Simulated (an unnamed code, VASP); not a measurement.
## One calculation of IrO, two programs

```
Ir O
1.0
     2.72470    0.00000    0.00000
    -1.36235    2.35966    0.00000
     0.00000    0.00000    3.49245
Ir O
1 1
Direct
  0.00000 0.00000 0.00000
  0.66667 0.33333 0.50000
```

Alike in both runs: functional PBE; k mesh 24 × 24 × 16; occupations gaussian, width 0.1 eV; no spin polarisation.

The unnamed code relaxed the structure, and its values are those at the end. VASP's run is a single point on that final structure, the one shown.

|  | VASP | unnamed code |
| --- | --- | --- |
| version | VASP 6.6.1 | unnamed code |
| potentials or method | VASP PAW PBE potentials, release 64 (Ir, O) | scalar-relativistic, plane waves, PAW |
| plane-wave cutoff (eV) | 520 | 420 |
| valence electrons in the cell | 15 | 23 |

|  | VASP | unnamed code | unnamed code less VASP |
| --- | --- | --- | --- |
| gap on the k mesh at the Fermi level (eV) | none | none | - |
| pressure (GPa) | 0.3 | 0.0 | -0.34 |

A gap of «none» marks a metal or a gap that the smearing closes. VASP's potentials hold 15 valence electrons a cell and the unnamed code's 23, so a difference there can come from the potentials and not from the codes.

Neither program's run includes spin-orbit coupling.

Cost of the runs:

- unnamed code: 45 s of wall time on 1 thread of an Intel Xeon 6975P-C (Granite Rapids), started by `dft run input.yaml --threads 1 --pin off --max-ram 2560MiB --backend cpu --events-out ev --progress --plain --runs-dir out`.

Each run was timed once on a shared host, so it is rough. The unnamed code's time covers its whole relaxation, of 5 steps. The unnamed code was a development build.
